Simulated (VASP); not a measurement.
# Cu (Fm-3m) in VASP: single point with r2SCAN

Aim: the single point of Cu with r2SCAN.

All numbers are computed with VASP 6.6.1; they aren't measurements. Logs are shortened: lines on timing, memory, paths and dates and some standing lists are left out, and cuts for length are marked.

## (1) The cell of the first run

The structure is cubic, space group Fm-3m (No. 225). The conventional cell has a = 3.726 Å, b = 3.726 Å, c = 3.726 Å, α = 90.00°, β = 90.00°, γ = 90.00°. Within 3.5 Å of Cu (site symmetry m-3m) lie 12 Cu at 2.63 Å.

## (2) Single point, r2SCAN

The input, POSCAR:

```
Cu
1.0
    0.0000000000      1.8632200000      1.8632200000
    1.8632200000      0.0000000000      1.8632200000
    1.8632200000      1.8632200000      0.0000000000
Cu
1
Direct
    0.0000000000      0.0000000000      0.0000000000
```

The input, INCAR.step1:

```
SYSTEM = Cu
PREC = Accurate ; ENCUT = 660
ISMEAR = -1 ; SIGMA = 0.0539
LREAL = .FALSE. ; LASPH = .TRUE.
NELM = 120 ; NBANDS = 12
GGA = PE ; ALGO = Normal
EDIFF = 1E-5 ; LWAVE = .TRUE.
LCHARG = .FALSE. ; GGA_COMPAT = .FALSE.
```

The input, INCAR.step2:

```
SYSTEM = Cu
PREC = Accurate ; ENCUT = 660
EDIFF = 1E-6 ; ISMEAR = -1
SIGMA = 0.0539 ; LREAL = .FALSE.
LASPH = .TRUE. ; NELM = 120
ALGO = Normal ; ISIF = 2
LWAVE = .FALSE. ; LCHARG = .FALSE.
METAGGA = R2SCAN ; LMIXTAU = .TRUE.
NBANDS = 12 ; ISTART = 1
GGA_COMPAT = .FALSE.
```

The input, KPOINTS:

```
Automatic mesh
0
G
  15 15 15
  0 0 0
```

Potentials or basis: VASP PAW PBE potentials, release 64 (Cu).

Started as:

```sh
> cat potpaw_PBE.64/Cu/POTCAR > POTCAR
> cp INCAR.step1 INCAR
> mpirun -np 1 vasp_std > vasp.out
> cp INCAR.step2 INCAR
> mpirun -np 1 vasp_std > vasp.out
```

OUTCAR:

```text
SYSTEM = Cu
   PREC = Accurate
   ENCUT = 660
   EDIFF = 1E-6
   ISMEAR = -1
   LREAL = .FALSE.
   LASPH = .TRUE.
   NELM = 120
   ISIF = 2
   METAGGA = R2SCAN
   ISTART = 1

 ion  position               nearest neighbor table
   1  0.000  0.000  0.000-

  LATTYP: Found a face centered cubic cell.
 ALAT       =     3.7264400000

  Lattice vectors:

 A1 = (   0.0000000000,   1.8632200000,   1.8632200000)
 A2 = (   1.8632200000,   0.0000000000,   1.8632200000)
 A3 = (   1.8632200000,   1.8632200000,   0.0000000000)

Analysis of symmetry for initial positions (statically):
=====================================================================
 Subroutine PRICEL returns:
 Original cell was already a primitive cell.

 Routine SETGRP: Setting up the symmetry group for a
 face centered cubic supercell.

 Subroutine GETGRP returns: Found 48 space group operations
 (whereof 48 operations were pure point group operations)
 out of a pool of 48 trial point group operations.

The static configuration has the point symmetry O_h .

Analysis of symmetry for dynamics (positions and initial velocities):
=====================================================================
 Subroutine PRICEL returns:
 Original cell was already a primitive cell.

 Routine SETGRP: Setting up the symmetry group for a
 face centered cubic supercell.

 Subroutine GETGRP returns: Found 48 space group operations
 (whereof 48 operations were pure point group operations)
 out of a pool of 48 trial point group operations.

The dynamic configuration has the point symmetry O_h .

 Subroutine INISYM returns: Found 48 space group operations
 (whereof 48 operations are pure point group operations),
 and found     1 'primitive' translations

----------------------------------------------------------------------------------------

                                     Primitive cell

  volume of cell :      12.9367

  direct lattice vectors                    reciprocal lattice vectors
     0.000000000  1.863220000  1.863220000    -0.268352637  0.268352637  0.268352637
     1.863220000  0.000000000  1.863220000     0.268352637 -0.268352637  0.268352637
     1.863220000  1.863220000  0.000000000     0.268352637  0.268352637 -0.268352637

  length of vectors
     2.634990994  2.634990994  2.634990994     0.464800401  0.464800401  0.464800401

  position of ions in fractional coordinates (direct lattice)
     0.000000000  0.000000000  0.000000000

  ion indices of the primitive-cell ions
   primitive index   ion index
                 1           1

----------------------------------------------------------------------------------------

 KPOINTS: Automatic mesh

Automatic generation of k-mesh.
 Grid dimensions read from file:
 generate k-points for:   15   15   15

 Generating k-lattice:

  Cartesian coordinates                     Fractional coordinates (reciprocal lattice)
    -0.017890176  0.017890176  0.017890176     0.066666667  0.000000000  0.000000000
     0.017890176 -0.017890176  0.017890176     0.000000000  0.066666667  0.000000000
     0.017890176  0.017890176 -0.017890176     0.000000000  0.000000000  0.066666667

  Length of vectors
     0.030986693  0.030986693  0.030986693

  Shift w.r.t. Gamma in fractional coordinates (k-lattice)
     0.000000000  0.000000000  0.000000000

 Subroutine IBZKPT returns following result:
 ===========================================

 Found    120 irreducible k-points:

 Following reciprocal coordinates:
            Coordinates               Weight
  0.000000  0.000000  0.000000      1.000000
  0.066667  0.000000  0.000000      8.000000
  0.133333  0.000000  0.000000      8.000000
  0.200000  0.000000  0.000000      8.000000
  0.266667  0.000000  0.000000      8.000000
  0.333333  0.000000  0.000000      8.000000
[... 16 lines left out ...]
  0.133333  0.133333  0.000000      6.000000
  0.200000  0.133333  0.000000     24.000000
 [... further k-points ...]
   k-points           NKPTS =    120   k-points in BZ     NKDIM =    120   number of bands    NBANDS=     12
   number of dos      NEDOS =    301   number of ions     NIONS =      1
   total plane-waves  NPLWV =  13824
   dimension x,y,z NGX =    24 NGY =   24 NGZ =   24
   dimension x,y,z NGXF=    48 NGYF=   48 NGZF=   48
   ions per type =               1
   NGX,Y,Z   is equivalent  to a cutoff of  15.14, 15.14, 15.14 a.u.
   NGXF,Y,Z  is equivalent  to a cutoff of  30.28, 30.28, 30.28 a.u.
 SYSTEM =  Cu
   PREC   = accura    normal or accurate (medium, high low for compatibility)
   ISTART =      1    job   : 0-new  1-cont  2-samecut
   ICHARG =      0    charge: 1-file 2-atom 10-const
   ISPIN  =      1    spin polarized calculation?
   LNONCOLLINEAR =      F non collinear calculations
   LSORBIT =      F    spin-orbit coupling
   LASPH  =      T    aspherical Exc in radial PAW
   ENCUT  =  660.0 eV  48.51 Ry    6.96 a.u.   5.52  5.52  5.52*2*pi/ulx,y,z
   NELM   =    120;   NELMIN=  2; NELMDL=  0     # of ELM steps
   EDIFF  = 0.1E-05   stopping-criterion for ELM
   LREAL  =      F    real-space projection
   EDIFFG = 0.1E-04   stopping-criterion for IOM
   NSW    =      0    number of steps for IOM
   IBRION =     -1    ionic relax: 0-MD 1-quasi-New 2-CG
   NFREE  =      0    steps in history (QN), initial steepest desc. (CG)
   ISIF   =      2    stress and relaxation
   ISYM   =      2    0-nonsym 1-usesym 2-fastsym
   POTIM  = 0.5000    time-step for ionic-motion
   TEBEG  =    0.0;   TEEND  =   0.0 temperature during run
   PSTRESS=    0.0 pullay stress
   NELECT =      11.0000    total number of electrons
   NUPDOWN=      -1.0000    fix difference up-down
   EMIN   =  10.00;   EMAX   =-10.00  energy-range for DOS
   EFERMI =   0.00;   METHOD = LEGACY
   ISMEAR =    -1;   SIGMA  =   0.05  broadening in eV -4-tet -1-fermi 0-gaus
   EFERMI_NEDOS =   21; number of points for ismear=-14 and -15
   IALGO  =     38    algorithm
   IMIX   =      4    mixing-type and parameters
     AMIX     =   0.40;   BMIX     =  1.00
     AMIX_MAG =   1.60;   BMIX_MAG =  1.00
  volume/ion in A,a.u.               =      12.94        87.30
  Fermi-wavevector in a.u.,A,eV,Ry     =   1.550952  2.930874 32.728148  2.405451
  Thomas-Fermi vector in A             =   2.655541
   LORBIT       =      0    0 simple, 1 ext, 2 COOP (PROOUT), +10 PAW based schemes
   METAGGA = R2SCAN    functional components
   LHFCALC =     F    Hartree Fock is set to
   AEXX    =    0.0000 exact exchange contribution
   IVDW    =     0    specifies the selected vdW correction
   LEPSILON=     F    determine dielectric tensor
   LRPA    =     F    only Hartree local field effects (RPA)
 non-spin polarized calculation
  energy-cutoff  :      660.00
  volume of cell :       12.94
 maximum number of plane-waves:       531
 NGX is ok and might be reduce to    24

 number of electron      11.0000005 magnetization

 Free energy of the ion-electron system (eV)
  ---------------------------------------------------
  ext. energy  EPLUGINS =         0.00000000
  ---------------------------------------------------
  free energy    TOTEN  =       -10.75511883 eV

  energy without entropy =      -10.75089213  energy(sigma->0) =      -10.75300548

 E-fermi :   6.4356     XC(G=0): -13.1426

 val. band max:        6.4227503479   @ k =  -0.4000   0.1333   0.0000
 cond. band min:       6.4682053048   @ k =  -0.2667   0.2667   0.0000
 fundamental gap:      0.0454549569
 Fermi energy:         6.4356222998

 k-point     1 :       0.0000    0.0000    0.0000
  band No.  band energies     occupation
      1      -2.6370      2.00000
      2       3.4604      2.00000
      3       3.4604      2.00000
      4       3.4604      2.00000
      5       4.1638      2.00000
      6       4.1638      2.00000
      7      28.9507      0.00000
      8      31.2707      0.00000
      9      31.2707      0.00000
     10      31.2707      0.00000
     11      33.6133      0.00000
     12      33.6133      0.00000

 k-point     2 :       0.0667    0.0000    0.0000
  band No.  band energies     occupation
      1      -2.4794      2.00000
      2       3.4302      2.00000
      3       3.4874      2.00000
      4       3.4874      2.00000
      5       4.1536      2.00000
      6       4.1536      2.00000
      7      27.7551      0.00000
      8      29.8315      0.00000
      9      30.7440      0.00000
     10      30.7440      0.00000
     11      34.3772      0.00000
     12      34.3772      0.00000

 k-point     3 :       0.1333    0.0000    0.0000
  band No.  band energies     occupation
      1      -2.0137      2.00000
      2       3.3522      2.00000
      3       3.5514      2.00000
      4       3.5514      2.00000
      5       4.1388      2.00000
      6       4.1388      2.00000
      7      24.4594      0.00000
      8      29.4490      0.00000
      9      29.9068      0.00000
     10      29.9068      0.00000
     11      35.7655      0.00000
     12      35.8222      0.00000
[... 286 lines left out ...]
 k-point    23 :       0.1333    0.1333    0.0000
  band No.  band energies     occupation
      1      -1.8082      2.00000
      2       3.2453      2.00000
      3       3.6390      2.00000
      4       3.6390      2.00000
      5       3.9805      2.00000
      6       4.2422      2.00000
      7      26.8769      0.00000
      8      26.9881      0.00000
      9      26.9881      0.00000
     10      28.9259      0.00000
     11      33.1878      0.00000
     12      37.4526      0.00000

 k-point    24 :       0.2000    0.1333    0.0000
  band No.  band energies     occupation
      1      -1.2595      2.00000
      2       3.1388      2.00000
      3       3.6972      2.00000
      4       3.7242      2.00000
      5       3.9520      2.00000
      6       4.2872      2.00000
      7      23.7077      0.00000
      8      25.9381      0.00000
      9      27.0950      0.00000
     10      29.2753      0.00000
     11      31.3624      0.00000
     12      37.5726      0.00000

 [... further k-points ...]

------------------------ aborting loop because EDIFF is reached ----------------------------------------

  FORCE on cell =-STRESS in cart. coord.  units (eV):
  Direction    XX          YY          ZZ          XY          YZ          ZX
  --------------------------------------------------------------------------------------
  -------------------------------------------------------------------------------------
  Total       -1.1720978     -1.1720978     -1.1720978     -0.0000000      0.0000000     -0.0000000
  in kB     -145.1616897   -145.1616897   -145.1616897     -0.0000000      0.0000000     -0.0000000
  external PRESSURE =    -145.1616897 kB  Pullay stress =       0.0000000 kB

 VOLUME and BASIS-vectors are now :
 -----------------------------------------------------------------------------
  energy-cutoff  :      660.00
  volume of cell :       12.94
      direct lattice vectors                 reciprocal lattice vectors
     0.000000000  1.863220000  1.863220000    -0.268352637  0.268352637  0.268352637
     1.863220000  0.000000000  1.863220000     0.268352637 -0.268352637  0.268352637
     1.863220000  1.863220000  0.000000000     0.268352637  0.268352637 -0.268352637

 POSITION                                       TOTAL-FORCE (eV/Angst)
 -----------------------------------------------------------------------------------
      0.00000      0.00000      0.00000         0.000000      0.000000     -0.000000
 -----------------------------------------------------------------------------------
    total drift:                                0.000000      0.000000     -0.000000

  FREE ENERGIE OF THE ION-ELECTRON SYSTEM (eV)
  ---------------------------------------------------
  free  energy   TOTEN  =       -10.7551188337 eV

  energy  without entropy=      -10.7508921279  energy(sigma->0) =      -10.75300548
```

It took 58 s on 1 thread of Intel Xeon 8481C, shared host; peak memory 0.16 GiB.

Results:

* Free energy: -10.7551 eV
* Pressure: -14.5 GPa
* Band gap on the k mesh: zero (an odd number of electrons rules out a gap without spin polarisation)

Caveat: the cell stands under tension; the PAW data sets were made with another functional, which shifts forces and pressure a little.

The gap in the log of VASP goes by the Fermi energy; the results here count the filled bands.